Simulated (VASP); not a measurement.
# SrO (P4_2/mmc) in VASP: relaxation of cell and atoms with PBE

Aim: the relaxation of cell and atoms of SrO with PBE.

Program: VASP 6.6.1. These are calculated values, not measurements. Logs are shortened: lines on timing, memory, paths and dates and some standing lists are left out, and cuts for length are marked.

**1. The cell of the first run**

Symmetry: P4_2/mmc, No. 131, tetragonal system. Conventional cell: a = 3.649 Å, b = 3.649 Å, c = 6.572 Å, α = 90.00°, β = 90.00°, γ = 90.00°. Sr (site symmetry -4m2) has 4 O at 2.46 Å and 2 Sr at 3.29 Å within 3.3 Å. O (site symmetry mmm) has 4 Sr at 2.46 Å within 3.2 Å.

**2. Relaxation of cell and atoms, PBE (atoms taken out)**

Contents of INCAR:

```
SYSTEM = SrO
ALGO = Normal
EDIFF = 1E-6
EDIFFG = -0.01
ENCUT = 600
GGA = PE
IBRION = 2
ISIF = 3
ISMEAR = 0
LASPH = .True.
LCHARG = .False.
LREAL = .False.
LWAVE = .False.
NELM = 80
NSW = 100
PREC = Accurate
SIGMA = 0.02
```

Contents of KPOINTS:

```
k-points
0
Gamma
  8 8 4
  0 0 0
```

Contents of POSCAR:

```
SrO
1.0
    3.6494049085      0.0000000000      0.0000000000
    0.0000000000      3.6494049085      0.0000000000
    0.0000000000      0.0000000000      6.5718947212
Sr O
2 2
Direct
    0.5000000000      0.5000000000      0.2500000000
    0.5000000000      0.5000000000      0.7500000000
    0.0000000000      0.5000000000      0.0000000000
    0.5000000000      0.0000000000      0.5000000000
```

Potentials or basis: VASP PAW PBE potentials, release 64 (Sr_sv, O).

Started as:

```
> cat potpaw_PBE.64/Sr_sv/POTCAR potpaw_PBE.64/O/POTCAR > POTCAR
> mpirun -np 1 vasp_std > vasp.out
```

OUTCAR:

```text
SYSTEM = SrO
   EDIFF = 1E-6
   EDIFFG = -0.01
   ENCUT = 600
   GGA = PE
   IBRION = 2
   ISIF = 3
   ISMEAR = 0
   LASPH = .True.
   LREAL = .False.
   NELM = 80
   NSW = 100
   PREC = Accurate

 ion  position               nearest neighbor table
   1  0.500  0.500  0.250-   3 2.46   4 2.46   4 2.46   3 2.46   2 3.29   2 3.29   2 4.91   2 4.91
                             2 4.91   2 4.91   2 4.91   2 4.91   2 4.91   2 4.91
   2  0.500  0.500  0.750-   3 2.46   4 2.46   4 2.46   3 2.46   1 3.29   1 3.29   1 4.91   1 4.91
                             1 4.91   1 4.91   1 4.91   1 4.91   1 4.91   1 4.91
   3  0.000  0.500  0.000-   1 2.46   2 2.46   1 2.46   2 2.46
   4  0.500  0.000  0.500-   1 2.46   2 2.46   1 2.46   2 2.46

  LATTYP: Found a simple tetragonal cell.
 ALAT       =     3.6494049085
 C/A-ratio  =     1.8008127040

  Lattice vectors:

 A1 = (   3.6494049085,   0.0000000000,   0.0000000000)
 A2 = (   0.0000000000,   3.6494049085,   0.0000000000)
 A3 = (   0.0000000000,   0.0000000000,   6.5718947212)

Analysis of symmetry for initial positions (statically):
=====================================================================
 Subroutine PRICEL returns:
 Original cell was already a primitive cell.

 Routine SETGRP: Setting up the symmetry group for a
 simple tetragonal supercell.

 Subroutine GETGRP returns: Found 16 space group operations
 (whereof  8 operations were pure point group operations)
 out of a pool of 16 trial point group operations.

The static configuration has the point symmetry D_2h.
 The point group associated with its full space group is D_4h.

Analysis of symmetry for dynamics (positions and initial velocities):
=====================================================================
 Subroutine PRICEL returns:
 Original cell was already a primitive cell.

 Routine SETGRP: Setting up the symmetry group for a
 simple tetragonal supercell.

 Subroutine GETGRP returns: Found 16 space group operations
 (whereof  8 operations were pure point group operations)
 out of a pool of 16 trial point group operations.

The dynamic configuration has the point symmetry D_2h.
 The point group associated with its full space group is D_4h.

 Subroutine INISYM returns: Found 16 space group operations
 (whereof  8 operations are pure point group operations),
 and found     1 'primitive' translations

----------------------------------------------------------------------------------------

                                     Primitive cell

  volume of cell :      87.5255

  direct lattice vectors                    reciprocal lattice vectors
     3.649404909  0.000000000  0.000000000     0.274017278  0.000000000  0.000000000
     0.000000000  3.649404909  0.000000000     0.000000000  0.274017278  0.000000000
     0.000000000  0.000000000  6.571894721     0.000000000  0.000000000  0.152163119

  length of vectors
     3.649404909  3.649404909  6.571894721     0.274017278  0.274017278  0.152163119

  position of ions in fractional coordinates (direct lattice)
     0.500000000  0.500000000  0.250000000
     0.500000000  0.500000000  0.750000000
     0.000000000  0.500000000  0.000000000
     0.500000000  0.000000000  0.500000000

  ion indices of the primitive-cell ions
   primitive index   ion index
                 1           1
                 2           2
                 3           3
                 4           4

----------------------------------------------------------------------------------------

 KPOINTS: k-points

Automatic generation of k-mesh.
 Grid dimensions read from file:
 generate k-points for:    8    8    4

 Generating k-lattice:

  Cartesian coordinates                     Fractional coordinates (reciprocal lattice)
     0.034252160  0.000000000  0.000000000     0.125000000  0.000000000  0.000000000
     0.000000000  0.034252160  0.000000000     0.000000000  0.125000000  0.000000000
     0.000000000  0.000000000  0.038040780     0.000000000  0.000000000  0.250000000

  Length of vectors
     0.034252160  0.034252160  0.038040780

  Shift w.r.t. Gamma in fractional coordinates (k-lattice)
     0.000000000  0.000000000  0.000000000

 Subroutine IBZKPT returns following result:
 ===========================================

 Found     45 irreducible k-points:

 Following reciprocal coordinates:
            Coordinates               Weight
  0.000000  0.000000  0.000000      1.000000
  0.125000  0.000000  0.000000      4.000000
  0.250000  0.000000  0.000000      4.000000
  0.375000  0.000000  0.000000      4.000000
  0.500000  0.000000  0.000000      2.000000
  0.125000  0.125000  0.000000      4.000000
[... 16 lines left out ...]
  0.375000  0.125000  0.250000     16.000000
  0.500000  0.125000  0.250000      8.000000
 [... further k-points ...]
   k-points           NKPTS =     45   k-points in BZ     NKDIM =     45   number of bands    NBANDS=     20
   number of dos      NEDOS =    301   number of ions     NIONS =      4
   total plane-waves  NPLWV =  48600
   dimension x,y,z NGX =    30 NGY =   30 NGZ =   54
   dimension x,y,z NGXF=    60 NGYF=   60 NGZF=  108
   ions per type =               2   2
   NGX,Y,Z   is equivalent  to a cutoff of  13.67, 13.67, 13.66 a.u.
   NGXF,Y,Z  is equivalent  to a cutoff of  27.33, 27.33, 27.32 a.u.
 SYSTEM =  SrO
   PREC   = accura    normal or accurate (medium, high low for compatibility)
   ISTART =      0    job   : 0-new  1-cont  2-samecut
   ICHARG =      2    charge: 1-file 2-atom 10-const
   ISPIN  =      1    spin polarized calculation?
   LNONCOLLINEAR =      F non collinear calculations
   LSORBIT =      F    spin-orbit coupling
   LASPH  =      T    aspherical Exc in radial PAW
   ENCUT  =  600.0 eV  44.10 Ry    6.64 a.u.   7.29  7.29 13.13*2*pi/ulx,y,z
   NELM   =     80;   NELMIN=  2; NELMDL= -5     # of ELM steps
   EDIFF  = 0.1E-05   stopping-criterion for ELM
   LREAL  =      F    real-space projection
   EDIFFG = -.1E-01   stopping-criterion for IOM
   NSW    =    100    number of steps for IOM
   IBRION =      2    ionic relax: 0-MD 1-quasi-New 2-CG
   NFREE  =      1    steps in history (QN), initial steepest desc. (CG)
   ISIF   =      3    stress and relaxation
   ISYM   =      2    0-nonsym 1-usesym 2-fastsym
   POTIM  = 0.5000    time-step for ionic-motion
   TEBEG  =    0.0;   TEEND  =   0.0 temperature during run
   PSTRESS=    0.0 pullay stress
   NELECT =      32.0000    total number of electrons
   NUPDOWN=      -1.0000    fix difference up-down
   EMIN   =  10.00;   EMAX   =-10.00  energy-range for DOS
   EFERMI =   0.00;   METHOD = LEGACY
   ISMEAR =     0;   SIGMA  =   0.02  broadening in eV -4-tet -1-fermi 0-gaus
   EFERMI_NEDOS =   21; number of points for ismear=-14 and -15
   IALGO  =     38    algorithm
   IMIX   =      4    mixing-type and parameters
     AMIX     =   0.40;   BMIX     =  1.00
     AMIX_MAG =   1.60;   BMIX_MAG =  1.00
  volume/ion in A,a.u.               =      21.88       147.66
  Fermi-wavevector in a.u.,A,eV,Ry     =   1.170613  2.212137 18.644529  1.370334
  Thomas-Fermi vector in A             =   2.307069
   LORBIT       =      0    0 simple, 1 ext, 2 COOP (PROOUT), +10 PAW based schemes
   GGA     = PE    functional components
   LHFCALC =     F    Hartree Fock is set to
   AEXX    =    0.0000 exact exchange contribution
   IVDW    =     0    specifies the selected vdW correction
   LEPSILON=     F    determine dielectric tensor
   LRPA    =     F    only Hartree local field effects (RPA)
 conjugate gradient relaxation of ions
 non-spin polarized calculation
 Gauss-broadening in eV      SIGMA  =   0.02
  energy-cutoff  :      600.00
  volume of cell :       87.53
 maximum number of plane-waves:      2942
 NGX is ok and might be reduce to    30

--------------------------------------- Ionic step        1  -------------------------------------------

 number of electron      31.9999984 magnetization

 Free energy of the ion-electron system (eV)
  ---------------------------------------------------
  ext. energy  EPLUGINS =         0.00000000
  ---------------------------------------------------
  free energy    TOTEN  =       -22.50256721 eV

  energy without entropy =      -22.50256721  energy(sigma->0) =      -22.50256721

------------------------ aborting loop because EDIFF is reached ----------------------------------------

  FORCE on cell =-STRESS in cart. coord.  units (eV):
  Direction    XX          YY          ZZ          XY          YZ          ZX
  --------------------------------------------------------------------------------------
  -------------------------------------------------------------------------------------
  Total        0.0436097      0.0436097      0.4329896      0.0000000      0.0000000      0.0000000
  in kB        0.7982869      0.7982869      7.9259871      0.0000000      0.0000000      0.0000000
  external PRESSURE =       3.1741869 kB  Pullay stress =       0.0000000 kB
[... 213 lines left out ...]
  energy  without entropy=      -22.5034583322  energy(sigma->0) =      -22.50345833

--------------------------------------- Ionic step        7  -------------------------------------------

 number of electron      31.9999984 magnetization

 Free energy of the ion-electron system (eV)
  ---------------------------------------------------
  ext. energy  EPLUGINS =         0.00000000
  ---------------------------------------------------
  free energy    TOTEN  =       -22.50351369 eV

  energy without entropy =      -22.50351369  energy(sigma->0) =      -22.50351369

 E-fermi :   0.9072     XC(G=0):  -8.6166

 val. band max:        0.7250105751   @ k =   0.0000   0.0000   0.0000
 cond. band min:       2.6951383243   @ k =   0.0000   0.0000   0.0000
 fundamental gap:      1.9701277491
 Fermi energy:         0.9071901390

 k-point     1 :       0.0000    0.0000    0.0000
  band No.  band energies     occupation
      1     -32.4850      2.00000
      2     -32.3590      2.00000
      3     -16.4041      2.00000
      4     -14.4123      2.00000
      5     -14.4042      2.00000
      6     -14.4042      2.00000
[... 12 lines left out ...]
     19       4.7509      0.00000
[... 513 lines left out ...]
      4     -15.7777      2.00000
      5     -14.7867      2.00000
      6     -14.5234      2.00000
[... 12 lines left out ...]
     19       6.5394      0.00000
     20       6.6002      0.00000

 [... further k-points ...]

------------------------ aborting loop because EDIFF is reached ----------------------------------------

  FORCE on cell =-STRESS in cart. coord.  units (eV):
  Direction    XX          YY          ZZ          XY          YZ          ZX
  --------------------------------------------------------------------------------------
  -------------------------------------------------------------------------------------
  Total       -0.0209290     -0.0209290     -0.0106049      0.0000000      0.0000000      0.0000000
  in kB       -0.3815559     -0.3815559     -0.1933371      0.0000000      0.0000000      0.0000000
  external PRESSURE =      -0.3188163 kB  Pullay stress =       0.0000000 kB
[... 19 lines left out ...]
  FREE ENERGIE OF THE ION-ELECTRON SYSTEM (eV)
  ---------------------------------------------------
  free  energy   TOTEN  =       -22.5035136852 eV

  energy  without entropy=      -22.5035136852  energy(sigma->0) =      -22.50351369

 reached required accuracy - stopping structural energy minimisation
```

It took 3.4 min on 1 thread of Intel Xeon 6975P-C (Granite Rapids), shared host; peak memory 0.27 GiB.

Results:

```yaml
Free_energy: -22.5035 eV
Relaxed_volume: 21.97 Å³/atom
Relaxed_cell: a = 3.648 Å, b = 3.648 Å, c = 6.602 Å, α = 90.00°, β = 90.00°, γ = 90.00°
Space_group_after_relaxing_to_0.1_Å: P4_2/mmc (No. 131)
Energy_gained_by_relaxing: 0.2 meV/atom
Ionic_steps: 7
Pressure_after_relaxing: 0.0 GPa
Band_gap_on_the_k_mesh: 1.97 eV
```

Step by step:
```
step  energy change (eV)  largest force (eV/Å)  pressure (GPa)  volume (Å³)
   1              0.0000                0.0000            0.32        87.53
   2             -0.0008                0.0000           -0.17        88.08
   3             -0.0009                0.0000           -0.06        87.95
   4             -0.0009                0.0000           -0.05        87.96
   5             -0.0009                0.0000           -0.11        88.02
   6             -0.0009                0.0000           -0.08        87.97
   7             -0.0009                0.0000           -0.03        87.88
```

Final structure:
```yaml
crystal:
  lattice:
    - [3.64849, 0.00000, 0.00000]
    - [0.00000, 3.64849, 0.00000]
    - [0.00000, 0.00000, 6.60198]
  atoms:
    - { symbol: Sr, position: [0.50000, 0.50000, 0.25000] }
    - { symbol: Sr, position: [0.50000, 0.50000, 0.75000] }
    - { symbol: O, position: [0.00000, 0.50000, 0.00000] }
    - { symbol: O, position: [0.50000, 0.00000, 0.50000] }
```

Levels at points of the mesh, in eV from the valence-band top:
```csv
k point,band 13,band 14,band 15,band 16,band 17,band 18,band 19,band 20
"(0.00, 0.00, 0.00)",-1.21,-1.20,0.00,0.00,1.97,3.58,4.03,5.40
"(0.50, 0.00, 0.00)",-1.27,-1.00,-0.81,-0.17,3.99,5.36,5.82,6.63
"(0.50, 0.50, 0.00)",-0.70,-0.70,-0.70,-0.19,3.86,4.26,4.26,5.63
"(0.00, 0.00, 0.50)",-1.05,-1.05,-0.15,-0.15,3.46,3.46,4.43,4.43
"(0.50, 0.00, 0.50)",-0.95,-0.87,-0.70,-0.17,4.89,5.29,5.50,6.26
"(0.50, 0.50, 0.50)",-0.92,-0.92,-0.77,-0.77,4.51,4.51,4.82,4.82
```

Caveat: the cell differs from its parent crystal (atoms taken out). A k mesh can miss the band edges.
